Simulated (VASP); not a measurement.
# Ta (I4/mmm) in VASP: further runs

The runs below take Ta through electric field gradients, with PBEsol.

All numbers are computed with VASP 6.6.1; they aren't measurements. Logs are shortened: lines on timing, memory, paths and dates and some standing lists are left out, and cuts for length are marked.

### 1 The cell of the first run

The structure is tetragonal, space group I4/mmm (No. 139). Conventional cell: a = 3.203 Å, b = 3.203 Å, c = 3.303 Å, α = 90.00°, β = 90.00°, γ = 90.00°. Within 3.7 Å of Ta (site symmetry 4/mmm) lie 14 Ta at 2.80 to 3.30 Å.

### 2 Electric field gradients, PBEsol (equal xx and yy strain of -3 %)

INCAR

```
SYSTEM = Ta
PREC = Accurate
ENCUT = 400
EDIFF = 1E-8
ISMEAR = -1
SIGMA = 0.08
LREAL = .FALSE.
LASPH = .TRUE.
NELM = 120
ALGO = Normal
ISIF = 2
LWAVE = .FALSE.
LCHARG = .FALSE.
GGA = PS
LEFG = .TRUE.
NBANDS = 12
GGA_COMPAT = .FALSE.
```

KPOINTS

```
regular mesh
0
G
  17 17 17
  0 0 0
```

POSCAR

```
Ta
1.0
   -1.6017416000      1.6017416000      1.6512800000
    1.6017416000     -1.6017416000      1.6512800000
    1.6017416000      1.6017416000     -1.6512800000
Ta
1
Direct
    0.0000000000      0.0000000000      0.0000000000
```

Potentials or basis: VASP PAW PBE potentials, release 64 (Ta_pv).

Started as:

```
> cat potpaw_PBE.64/Ta_pv/POTCAR > POTCAR
> mpirun -np 1 vasp_std > vasp.out
```

OUTCAR:

```text
SYSTEM = Ta
   PREC = Accurate
   ENCUT = 400
   EDIFF = 1E-8
   ISMEAR = -1
   LREAL = .FALSE.
   LASPH = .TRUE.
   NELM = 120
   ISIF = 2
   GGA = PS

 ion  position               nearest neighbor table
   1  0.000  0.000  0.000-

  LATTYP: Found a body centered tetragonal cell.
 ALAT       =     3.2034832000
 C/A-ratio  =     1.0309278351

  Lattice vectors:

 A1 = (  -1.6017416000,   1.6017416000,   1.6512800000)
 A2 = (   1.6017416000,  -1.6017416000,   1.6512800000)
 A3 = (   1.6017416000,   1.6017416000,  -1.6512800000)

Analysis of symmetry for initial positions (statically):
=====================================================================
 Subroutine PRICEL returns:
 Original cell was already a primitive cell.

 Routine SETGRP: Setting up the symmetry group for a
 body centered tetragonal supercell.

 Subroutine GETGRP returns: Found 16 space group operations
 (whereof 16 operations were pure point group operations)
 out of a pool of 16 trial point group operations.

The static configuration has the point symmetry D_4h.

Analysis of symmetry for dynamics (positions and initial velocities):
=====================================================================
 Subroutine PRICEL returns:
 Original cell was already a primitive cell.

 Routine SETGRP: Setting up the symmetry group for a
 body centered tetragonal supercell.

 Subroutine GETGRP returns: Found 16 space group operations
 (whereof 16 operations were pure point group operations)
 out of a pool of 16 trial point group operations.

The dynamic configuration has the point symmetry D_4h.

 Subroutine INISYM returns: Found 16 space group operations
 (whereof 16 operations are pure point group operations),
 and found     1 'primitive' translations

----------------------------------------------------------------------------------------

                                     Primitive cell

  volume of cell :      16.9459

  direct lattice vectors                    reciprocal lattice vectors
    -1.601741600  1.601741600  1.651280000     0.000000000  0.312160214  0.302795407
     1.601741600 -1.601741600  1.651280000     0.312160214  0.000000000  0.302795407
     1.601741600  1.601741600 -1.651280000     0.312160214  0.312160214  0.000000000

  length of vectors
     2.803190672  2.803190672  2.803190672     0.434889707  0.434889707  0.441461208
[... 123 lines left out ...]

  energy without entropy =      -12.51255366  energy(sigma->0) =      -12.52563399

 E-fermi :   5.8167     XC(G=0): -13.0442

 val. band max:        5.8149699378   @ k =  -0.1765  -0.1765   0.1176
 cond. band min:       5.8182848338   @ k =  -0.1176   0.4118   0.0588
 fundamental gap:      0.0033148961
 Fermi energy:         5.8167296251

 k-point     1 :       0.0000    0.0000    0.0000
  band No.  band energies     occupation
      1     -26.9602      2.00000
      2     -26.9544      2.00000
      3     -26.9544      2.00000
      4      -2.3371      2.00000
      5       6.4124      0.00117
      6       6.4124      0.00117
      7       6.8185      0.00001
      8       9.7369      0.00000
      9      10.3031      0.00000
     10      20.6972      0.00000
     11      20.7873      0.00000
     12      21.3532      0.00000
[... 331 lines left out ...]
 k-point    24 :      -0.1176    0.0588    0.0000
  band No.  band energies     occupation
      1     -27.1148      2.00000
      2     -26.9906      2.00000
      3     -26.9707      2.00000
      4      -1.8379      2.00000
      5       6.1600      0.02703
      6       6.4564      0.00067
      7       7.0616      0.00000
      8       9.5366      0.00000
      9      10.0646      0.00000
     10      20.6968      0.00000
     11      21.4770      0.00000
     12      22.0982      0.00000

 [... further k-points ...]

------------------------ aborting loop because EDIFF is reached ----------------------------------------

  FORCE on cell =-STRESS in cart. coord.  units (eV):
  Direction    XX          YY          ZZ          XY          YZ          ZX
  --------------------------------------------------------------------------------------
  -------------------------------------------------------------------------------------
  Total        1.1886969      1.1886969      0.7610254      0.0000000      0.0000000      0.0000000
  in kB      112.3870034    112.3870034     71.9522101      0.0000000      0.0000000      0.0000000
  external PRESSURE =      98.9087390 kB  Pullay stress =       0.0000000 kB

 VOLUME and BASIS-vectors are now :
 -----------------------------------------------------------------------------
  energy-cutoff  :      400.00
  volume of cell :       16.95
      direct lattice vectors                 reciprocal lattice vectors
    -1.601741600  1.601741600  1.651280000     0.000000000  0.312160214  0.302795407
     1.601741600 -1.601741600  1.651280000     0.312160214  0.000000000  0.302795407
     1.601741600  1.601741600 -1.651280000     0.312160214  0.312160214  0.000000000

 POSITION                                       TOTAL-FORCE (eV/Angst)
 -----------------------------------------------------------------------------------
      0.00000      0.00000      0.00000        -0.000000      0.000000      0.000000
 -----------------------------------------------------------------------------------
    total drift:                                0.000000      0.000000     -0.000000

  FREE ENERGIE OF THE ION-ELECTRON SYSTEM (eV)
  ---------------------------------------------------
  free  energy   TOTEN  =       -12.5387143259 eV

  energy  without entropy=      -12.5125536636  energy(sigma->0) =      -12.52563399

 Electric field gradients (V/A^2)
---------------------------------------------------------------------
 ion       V_xx      V_yy      V_zz      V_xy      V_xz      V_yz
---------------------------------------------------------------------
   1     -11.592   -11.592    23.184     0.001     0.001     0.001
---------------------------------------------------------------------

 Electric field gradients after diagonalization (V/A^2)
 (convention: |V_zz| > |V_xx| > |V_yy|)
----------------------------------------------------------------------
 ion       V_xx      V_yy      V_zz     asymmetry (V_yy - V_xx)/ V_zz
----------------------------------------------------------------------
   1     -11.593   -11.591    23.184       0.000
----------------------------------------------------------------------

           NMR quadrupolar parameters

 Cq : quadrupolar parameter    Cq=e*Q*V_zz/h
 eta: asymmetry parameters     (V_yy - V_xx)/ V_zz
 Q  : nuclear electric quadrupole moment in mb (millibarn)
----------------------------------------------------------------------
 ion       Cq(MHz)       eta       Q (mb)
----------------------------------------------------------------------
   1       0.056       0.000       1.000
----------------------------------------------------------------------
```

OSZICAR:

```text
N       E                     dE             d eps       ncg     rms          rms(c)
DAV:   1     0.515345249004E+02    0.51535E+02   -0.53104E+03  9784   0.731E+02
DAV:   2    -0.121814171991E+02   -0.63716E+02   -0.62078E+02 10788   0.219E+02
DAV:   3    -0.130019674109E+02   -0.82055E+00   -0.81609E+00 11480   0.244E+01
DAV:   4    -0.130038055689E+02   -0.18382E-02   -0.18380E-02 10820   0.128E+00
DAV:   5    -0.130038109519E+02   -0.53830E-05   -0.53832E-05 11388   0.637E-02    0.154E+01
DAV:   6    -0.126525428246E+02    0.35127E+00   -0.27010E-01 11540   0.551E+00    0.769E+00
DAV:   7    -0.125405038816E+02    0.11204E+00   -0.24753E-01 11296   0.492E+00    0.377E-01
DAV:   8    -0.125387660859E+02    0.17378E-02   -0.55086E-03 10296   0.731E-01    0.136E-01
DAV:   9    -0.125387170221E+02    0.49064E-04   -0.12966E-04 11212   0.123E-01    0.244E-02
DAV:  10    -0.125387144597E+02    0.25625E-05   -0.33923E-06 10844   0.197E-02    0.377E-03
DAV:  11    -0.125387143536E+02    0.10600E-06   -0.92383E-08 10812   0.331E-03    0.267E-04
DAV:  12    -0.125387143215E+02    0.32164E-07   -0.13782E-09  6628   0.405E-04    0.964E-05
DAV:  13    -0.125387143259E+02   -0.44274E-08   -0.29382E-10  5276   0.194E-04
   1 F= -.12538714E+02 E0= -.12525634E+02  d E =-.261607E-01
```

stdout:

```text
POSCAR found type information on POSCAR Ta
 POSCAR found :  1 types and       1 ions
 scaLAPACK will be used
 -----------------------------------------------------------------------------
|                                                                             |
|                                                                             |
|     You enforced a specific xc type in the INCAR file but a different       |
|     I HOPE YOU KNOW WHAT YOU ARE DOING!                                     |
|                                                                             |
 -----------------------------------------------------------------------------

 LDA part: xc-table for (Slater+PW92), standard interpolation
 POSCAR, INCAR and KPOINTS ok, starting setup
 FFT: planning ... GRIDC
 FFT: planning ... GRID_SOFT
 FFT: planning ... GRID
 WAVECAR not read
 entering main loop
ion   1
```

Wall time 40 s (1 thread of Intel Xeon 8481C, shared host); peak memory 0.16 GiB.

What came out:

| Quantity | Value |
| --- | --- |
| Free energy | -12.5387 eV |
| Pressure | 9.9 GPa |
| Band gap on the k mesh | zero (an odd number of electrons rules out a gap without spin polarisation) |
| Largest electric field gradient by atom | Ta +23.2 V/Å² |

Stress tensor (GPa, compression positive):
```
11.24  0.00  0.00
 0.00 11.24  0.00
 0.00  0.00  7.20
```

Levels at points of the mesh, in eV from the Fermi level:
```csv
k point,band 2,band 3,band 4,band 5,band 6,band 7,band 8,band 9
"(0.00, 0.00, 0.00)",-32.77,-32.77,-8.15,0.60,0.60,1.00,3.92,4.49
```

Electric field gradients, principal values (V/Å²):
| atom | least | middle | greatest (by size) |
| --- | --- | --- | --- |
| 1 Ta | -11.591 | -11.593 | 23.184 |

Caveat: the cell differs from its parent crystal (equal xx and yy strain of -3 %); the cell stands under pressure; without QUAD_EFG the Cq values of the log hold for a quadrupole moment of 1 mb, not for the nuclei; the PAW data sets were made with another functional, which shifts forces and pressure a little; spin-orbit coupling is left out, which moves the levels of the heavy elements.

### 3 Electric field gradients, PBEsol (zz strain of +1 %)

INCAR

```
PREC = Accurate
ENCUT = 400
EDIFF = 1E-8
ISMEAR = -1
SIGMA = 0.08
LREAL = F
LASPH = T
NELM = 120
ALGO = Normal
ISIF = 2
LWAVE = F
LCHARG = F
GGA = PS
LEFG = T
NBANDS = 12
GGA_COMPAT = F
```

KPOINTS

```
regular mesh
0
Gamma
  17 17 17
```

POSCAR

```
Ta
1.0
   -1.6512800000      1.6512800000      1.6677928000
    1.6512800000     -1.6512800000      1.6677928000
    1.6512800000      1.6512800000     -1.6677928000
Ta
1
Direct
    0.0000000000      0.0000000000      0.0000000000
```

Potentials or basis: VASP PAW PBE potentials, release 64 (Ta_pv).

Started as:

```
> cat potpaw_PBE.64/Ta_pv/POTCAR > POTCAR
> mpirun -np 1 vasp_std > vasp.out
```

OUTCAR:

```text
PREC = Accurate
   ENCUT = 400
   EDIFF = 1E-8
   ISMEAR = -1
   LREAL = F
   LASPH = T
   NELM = 120
   ISIF = 2
   GGA = PS

 ion  position               nearest neighbor table
   1  0.000  0.000  0.000-

  LATTYP: Found a body centered tetragonal cell.
 ALAT       =     3.3025600000
 C/A-ratio  =     1.0100000000

  Lattice vectors:

 A1 = (  -1.6512800000,   1.6512800000,   1.6677928000)
 A2 = (   1.6512800000,  -1.6512800000,   1.6677928000)
 A3 = (   1.6512800000,   1.6512800000,  -1.6677928000)

Analysis of symmetry for initial positions (statically):
=====================================================================
 Subroutine PRICEL returns:
 Original cell was already a primitive cell.

 Routine SETGRP: Setting up the symmetry group for a
 body centered tetragonal supercell.

 Subroutine GETGRP returns: Found 16 space group operations
 (whereof 16 operations were pure point group operations)
 out of a pool of 16 trial point group operations.

The static configuration has the point symmetry D_4h.

Analysis of symmetry for dynamics (positions and initial velocities):
=====================================================================
 Subroutine PRICEL returns:
 Original cell was already a primitive cell.

 Routine SETGRP: Setting up the symmetry group for a
 body centered tetragonal supercell.

 Subroutine GETGRP returns: Found 16 space group operations
 (whereof 16 operations were pure point group operations)
 out of a pool of 16 trial point group operations.

The dynamic configuration has the point symmetry D_4h.

 Subroutine INISYM returns: Found 16 space group operations
[... 160 lines left out ...]
     10      19.8716      0.00000
     11      20.1184      0.00000
     12      20.2962      0.00000
[... 331 lines left out ...]
 k-point    24 :      -0.1176    0.0588    0.0000
  band No.  band energies     occupation
      1     -27.9470      2.00000
      2     -27.8499      2.00000
      3     -27.8337      2.00000
      4      -2.1956      2.00000
      5       5.6948      0.00714
      6       5.8254      0.00140
      7       6.4217      0.00000
      8       8.7913      0.00000
      9       9.2038      0.00000
     10      19.8704      0.00000
     11      20.5975      0.00000
     12      21.0813      0.00000

 [... further k-points ...]

------------------------ aborting loop because EDIFF is reached ----------------------------------------

  FORCE on cell =-STRESS in cart. coord.  units (eV):
  Direction    XX          YY          ZZ          XY          YZ          ZX
  --------------------------------------------------------------------------------------
  -------------------------------------------------------------------------------------
  Total       -0.5957173     -0.5957173     -0.7096380      0.0000000     -0.0000000      0.0000000
  in kB      -52.4695369    -52.4695369    -62.5034363      0.0000000     -0.0000000      0.0000000
  external PRESSURE =     -55.8141700 kB  Pullay stress =       0.0000000 kB

 VOLUME and BASIS-vectors are now :
 -----------------------------------------------------------------------------
  energy-cutoff  :      400.00
  volume of cell :       18.19
      direct lattice vectors                 reciprocal lattice vectors
    -1.651280000  1.651280000  1.667792800     0.000000000  0.302795407  0.299797433
     1.651280000 -1.651280000  1.667792800     0.302795407  0.000000000  0.299797433
     1.651280000  1.651280000 -1.667792800     0.302795407  0.302795407  0.000000000

 POSITION                                       TOTAL-FORCE (eV/Angst)
 -----------------------------------------------------------------------------------
      0.00000      0.00000      0.00000         0.000000     -0.000000      0.000000
 -----------------------------------------------------------------------------------
    total drift:                                0.000000     -0.000000      0.000000

  FREE ENERGIE OF THE ION-ELECTRON SYSTEM (eV)
  ---------------------------------------------------
  free  energy   TOTEN  =       -12.5563090408 eV

  energy  without entropy=      -12.5285087336  energy(sigma->0) =      -12.54240889

 Electric field gradients (V/A^2)
---------------------------------------------------------------------
 ion       V_xx      V_yy      V_zz      V_xy      V_xz      V_yz
---------------------------------------------------------------------
   1      -3.384    -3.384     6.768    -0.001    -0.001    -0.001
---------------------------------------------------------------------

 Electric field gradients after diagonalization (V/A^2)
 (convention: |V_zz| > |V_xx| > |V_yy|)
----------------------------------------------------------------------
 ion       V_xx      V_yy      V_zz     asymmetry (V_yy - V_xx)/ V_zz
----------------------------------------------------------------------
   1      -3.384    -3.383     6.768       0.000
----------------------------------------------------------------------

           NMR quadrupolar parameters

 Cq : quadrupolar parameter    Cq=e*Q*V_zz/h
 eta: asymmetry parameters     (V_yy - V_xx)/ V_zz
 Q  : nuclear electric quadrupole moment in mb (millibarn)
----------------------------------------------------------------------
 ion       Cq(MHz)       eta       Q (mb)
----------------------------------------------------------------------
   1       0.016       0.000       1.000
----------------------------------------------------------------------
```

OSZICAR:

```text
N       E                     dE             d eps       ncg     rms          rms(c)
DAV:   1     0.506679988341E+02    0.50668E+02   -0.53342E+03  9768   0.719E+02
DAV:   2    -0.122121251252E+02   -0.62880E+02   -0.61311E+02 10860   0.215E+02
DAV:   3    -0.130748514387E+02   -0.86273E+00   -0.85647E+00 11572   0.247E+01
DAV:   4    -0.130769900265E+02   -0.21386E-02   -0.21384E-02 10856   0.137E+00
DAV:   5    -0.130769972223E+02   -0.71958E-05   -0.71960E-05 11684   0.736E-02    0.136E+01
DAV:   6    -0.126760922133E+02    0.40091E+00   -0.31730E-01 11576   0.595E+00    0.653E+00
DAV:   7    -0.125577372083E+02    0.11836E+00   -0.27178E-01 11328   0.507E+00    0.368E-01
DAV:   8    -0.125563394201E+02    0.13978E-02   -0.87863E-03 10604   0.745E-01    0.111E-01
DAV:   9    -0.125563125473E+02    0.26873E-04   -0.10565E-04 11256   0.104E-01    0.233E-02
DAV:  10    -0.125563090580E+02    0.34893E-05   -0.28233E-06 10828   0.177E-02    0.268E-03
DAV:  11    -0.125563090779E+02   -0.19956E-07   -0.12498E-07 10880   0.385E-03    0.318E-04
DAV:  12    -0.125563090335E+02    0.44470E-07   -0.17242E-09  7056   0.463E-04    0.658E-05
DAV:  13    -0.125563090408E+02   -0.73460E-08   -0.23320E-10  5552   0.175E-04
   1 F= -.12556309E+02 E0= -.12542409E+02  d E =-.278003E-01
```

stdout:

```text
POSCAR found type information on POSCAR Ta
 POSCAR found :  1 types and       1 ions
 scaLAPACK will be used
 -----------------------------------------------------------------------------
|                                                                             |
|                                                                             |
|     You enforced a specific xc type in the INCAR file but a different       |
|     I HOPE YOU KNOW WHAT YOU ARE DOING!                                     |
|                                                                             |
 -----------------------------------------------------------------------------

 LDA part: xc-table for (Slater+PW92), standard interpolation
 POSCAR, INCAR and KPOINTS ok, starting setup
 FFT: planning ... GRIDC
 FFT: planning ... GRID_SOFT
 FFT: planning ... GRID
 WAVECAR not read
 entering main loop
ion   1
```

Wall time 33 s (1 thread of Intel Xeon 8481C, shared host); peak memory 0.17 GiB.

Results:

```yaml
Free_energy: -12.5563 eV
Pressure: -5.6 GPa
Band_gap_on_the_k_mesh: zero (an odd number of electrons rules out a gap without spin polarisation)
Largest_electric_field_gradient_by_atom: Ta +6.8 V/Å²
```

Electric field gradients, principal values (V/Å²):
```csv
atom,least,middle,greatest (by size)
1 Ta,-3.383,-3.384,6.768
```

Caveat: the cell differs from its parent crystal (zz strain of +1 %); the cell stands under tension; without QUAD_EFG the Cq values of the log hold for a quadrupole moment of 1 mb, not for the nuclei; the PAW data sets were made with another functional, which shifts forces and pressure a little; spin-orbit coupling is left out, which moves the levels of the heavy elements.

(Continued in part 2 of 2.)
